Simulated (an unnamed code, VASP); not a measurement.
AlN: VASP beside the unnamed code

```
CELL_PARAMETERS angstrom
6.26041 0.00000 0.00000
-3.13021 5.42168 0.00000
0.00000 0.00000 10.03612
ATOMIC_POSITIONS crystal
Al 0.33333 0.16667 0.24962
Al 0.16667 0.33333 0.49962
Al 0.33333 0.16667 0.74962
Al 0.16667 0.33333 0.99962
Al 0.33333 0.66667 0.24962
Al 0.16667 0.83333 0.49962
Al 0.33333 0.66667 0.74962
Al 0.16667 0.83333 0.99962
Al 0.83333 0.16667 0.24962
Al 0.66667 0.33333 0.49962
Al 0.83333 0.16667 0.74962
Al 0.66667 0.33333 0.99962
Al 0.83333 0.66667 0.24962
Al 0.66667 0.83333 0.49962
Al 0.83333 0.66667 0.74962
Al 0.66667 0.83333 0.99962
N 0.33333 0.16667 0.44038
N 0.16667 0.33333 0.19038
N 0.33333 0.16667 0.94038
N 0.16667 0.33333 0.69038
N 0.33333 0.66667 0.44038
N 0.16667 0.83333 0.19038
N 0.33333 0.66667 0.94038
N 0.16667 0.83333 0.69038
N 0.83333 0.16667 0.44038
N 0.66667 0.33333 0.19038
N 0.83333 0.16667 0.94038
N 0.66667 0.33333 0.69038
N 0.83333 0.66667 0.44038
N 0.66667 0.83333 0.19038
N 0.83333 0.66667 0.94038
N 0.66667 0.83333 0.69038
```

Alike in both runs: task single point; functional PBE; k mesh 1 × 1 × 1; no spin polarisation.

|  | VASP | unnamed code |
| --- | --- | --- |
| version | VASP 6.6.1 | unnamed code |
| potentials or method | VASP PAW PBE potentials, release 64 (Al, N) | plane-wave PAW DFT |
| plane-wave cutoff (eV) | 600 | 420 |
| occupations | gaussian, width 0.01 eV | fixed |
| valence electrons in the cell | 128 | 128 |

```csv
,VASP,unnamed code,unnamed code less VASP
rms of the force components (eV/Å),0.193,0.193,-0.0003
```

The k mesh is coarse, so the values compare programs but aren't converged.

Cost of the runs:

- unnamed code: 1.5 s of wall time on 1 NVIDIA H100 GPU, with 2 threads of an AMD EPYC 7R13 (Zen 3).

Each run was timed once on a shared host, so it is rough. A time includes anything else that the run computed. The unnamed code was a development build.
